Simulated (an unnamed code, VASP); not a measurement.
Te in VASP and in the unnamed code

```xyz
1
Lattice="14.0000 0.0000 0.0000 0.0000 14.4000 0.0000 0.0000 0.0000 14.8000" Properties=species:S:1:pos:R:3 pbc="T T T"
Te    7.0000    7.2000    7.4000
```

Alike in both runs: task single point; functional RPBE; k mesh 1 × 1 × 1; occupations fermi-dirac, width 0.01 eV; collinear spin.

|  | VASP | unnamed code |
| --- | --- | --- |
| version | VASP 6.6.1 | unnamed code |
| potentials or method | VASP PAW PBE potentials, release 64 (Te) | plane waves (420 eV) with PAW, scalar-relativistic |
| plane-wave cutoff (eV) | 520 | 420 |
| valence electrons in the cell | 6 | 16 |

```tsv
	VASP	unnamed code	unnamed code less VASP
net moment per atom (μB)	0.00	2.00	+1.995
size of the moment on the site where the two differ most (μB)	0.15	2.00	+1.852
```

The net moments are unlike, so the other rows may belong to different states. VASP's potentials were made for PBE, not for RPBE. Site moments also hang on the region over which each program counts them. VASP's potentials hold 6 valence electrons a cell and the unnamed code's 16, so a difference there can come from the potentials and not from the codes. The unnamed code's warnings: negative readings unjudged.

Neither program's run includes spin-orbit coupling.
